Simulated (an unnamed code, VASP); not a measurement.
## LaY4F: VASP beside the unnamed code

The input INCAR:

```
SYSTEM = LaY4F
PREC     = Accurate       ! precision mode
ENCUT    = 1350           ! plane-wave cutoff, eV
EDIFF    = 1E-7           ! SCF threshold, eV
ISMEAR   = 0              ! smearing method
SIGMA    = 0.1            ! smearing width, eV
LREAL    = .FALSE.        ! projectors in reciprocal space
LASPH    = .TRUE.         ! aspherical terms in the spheres
NELM     = 200            ! most SCF steps
ALGO     = Normal         ! electronic algorithm
ISIF     = 3              ! what is computed and relaxed
LWAVE    = .FALSE.        ! write WAVECAR
LCHARG   = .FALSE.        ! write CHGCAR
GGA      = PE             ! functional
IBRION   = 2              ! ionic algorithm
NSW      = 90             ! ionic steps
EDIFFG   = -0.04          ! ionic threshold
GGA_COMPAT= .FALSE.      
NELMIN   = 4            
LMAXMIX  = 6              ! l up to which the mixer works
```

The input KPOINTS:

```
Automatic mesh
0
G
  4 4 4
  0 0 0
```

The input POSCAR:

```
LaY4F
1.0
    0.0000000000      4.0437221000      4.0437221000
    4.0437221000      0.0000000000      4.0437221000
    4.0437221000      4.0437221000      0.0000000000
La Y F
1 4 1
Direct
    0.0000000000      0.0000000000      0.0000000000
    0.8769740200      0.3743419900      0.3743419900
    0.3743419900      0.3743419900      0.3743419900
    0.3743419900      0.8769740200      0.3743419900
    0.3743419900      0.3743419900      0.8769740200
    0.7500000000      0.7500000000      0.7500000000
```

Input for the unnamed code:

```yaml
crystal:
  lattice:
    - [0.0, 4.0437221, 4.0437221]
    - [4.0437221, 0.0, 4.0437221]
    - [4.0437221, 4.0437221, 0.0]
  atoms:
    - { symbol: La, position: [0.0, 0.0, 0.0] }
    - { symbol: "Y", position: [0.87697402, 0.37434199, 0.37434199] }
    - { symbol: "Y", position: [0.37434199, 0.37434199, 0.37434199] }
    - { symbol: "Y", position: [0.37434199, 0.87697402, 0.37434199] }
    - { symbol: "Y", position: [0.37434199, 0.37434199, 0.87697402] }
    - { symbol: F, position: [0.75, 0.75, 0.75] }
basis:
  ecutwfc: 420
kpoints:
  mp_grid: { grid: [4, 4, 4] }
hamiltonian:
  xc: pbe
scf:
  occupations: { method: gaussian, width: 0.1 }
  lower_state_search: "off"
output:
  forces: true
  stress: true
  eigenvalues: true
relax:
  adjacent_minimum: "off"
  f_tol: 0.04
  max_steps: 70
  cell: { stress_tol: 0.4 }
```

Change from the starting cell: species swapped into the LuCdNi4 type (F-43m, No. 216).

Alike in both runs: task relaxation of cell and atoms; functional PBE; k mesh 4 × 4 × 4; occupations gaussian, width 0.1 eV; no spin polarisation.

|  | VASP | unnamed code |
| --- | --- | --- |
| version | VASP 6.6.1 | unnamed code |
| potentials or method | VASP PAW PBE potentials, release 64 (La, Y_sv, F_h) | scalar-relativistic, plane waves, PAW |
| plane-wave cutoff (eV) | 1350 | 420 |
| valence electrons in the cell | 62 | 62 |

|  | VASP | unnamed code | unnamed code less VASP |
| --- | --- | --- | --- |
| gap on the k mesh at the Fermi level, each at its own relaxed structure (eV) | none | none | - |
| relaxed volume (Å³/atom) | 34.59 | 35.00 | +0.410 |
| relaxed length of the cell vector where the two differ most in proportion (Å) | 6.646 | 6.672 | +0.0262 |

A gap of «none» marks a metal or a gap that the smearing closes.

Neither program's run includes spin-orbit coupling. Noted on VASP's run: the volume moved by over 15 %.

Time and hardware:

|  | VASP | unnamed code |
| --- | --- | --- |
| wall time | not given | 42 s |
| run on | 1 core | 1 thread |
| processor | Intel Xeon Platinum 8488C (Sapphire Rapids) | Arm Neoverse V2 |
| launch command | `mpirun -np 1 vasp_std > vasp.out` | `dft run input.yaml --threads 1 --pin off --max-ram 2560MiB --backend cpu --events-out ev --progress --plain --runs-dir out` |

Each time is that of a single run on a shared host, so it is rough. The unnamed code's time covers its whole relaxation, of 8 steps. The unnamed code was a development build. These times show the scale of the cost.
